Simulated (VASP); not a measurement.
A run of VASP 6.6.1 is set up as follows.

Contents of INCAR:

```
SYSTEM = NaHF2
ALGO = Normal
EDIFF = 1E-6
ENCUT = 520
GGA = PS
ISIF = 2
ISMEAR = 0
IVDW = 12
LASPH = .TRUE.
LCHARG = .FALSE.
LREAL = .FALSE.
LWAVE = .FALSE.
NBANDS = 19
NELM = 100
PREC = Accurate
SIGMA = 0.05
```

File KPOINTS:

```
k-points
0
G
  9 9 9
  0 0 0
```

The input POSCAR:

```
NaHF2
1.0
    1.7138837399      0.9895112386      4.2401666667
   -1.7138837399      0.9895112386      4.2401666667
    0.0000000000     -1.9790224772      4.2401666667
Na H F
1 1 2
Direct
    0.0000000000      0.0000000000      0.0000000000
    0.5000000000      0.5000000000      0.5000000000
    0.4168825606      0.4168825606      0.4168825606
    0.5831174394      0.5831174394      0.5831174394
```

Potentials or basis: VASP PAW PBE potentials, release 64 (Na_pv, H, F).

Launch:

```console
$ cat potpaw_PBE.64/Na_pv/POTCAR potpaw_PBE.64/H/POTCAR potpaw_PBE.64/F/POTCAR > POTCAR
$ mpirun -np 1 vasp_std > vasp.out
```

(1) Predict the band gap on the k mesh.

(2) Estimate the pressure.

(3) Estimate the dispersion energy per atom.

Results:

(1) 7.12 eV (least direct gap 7.14 eV).

(2) 9.9 GPa.

(3) -0.077 eV.

Caveat: the stress differs along the axes, from 1 to 27 GPa; the PAW data sets were made with another functional, which shifts forces and pressure a little.

The PBEsol+D3(BJ) single point behind this (4 atoms in its input) took 65 s of wall time on one MPI rank of Intel Xeon Platinum 8259CL (Skylake/Cascade Lake). The host was shared, so the time is rough.
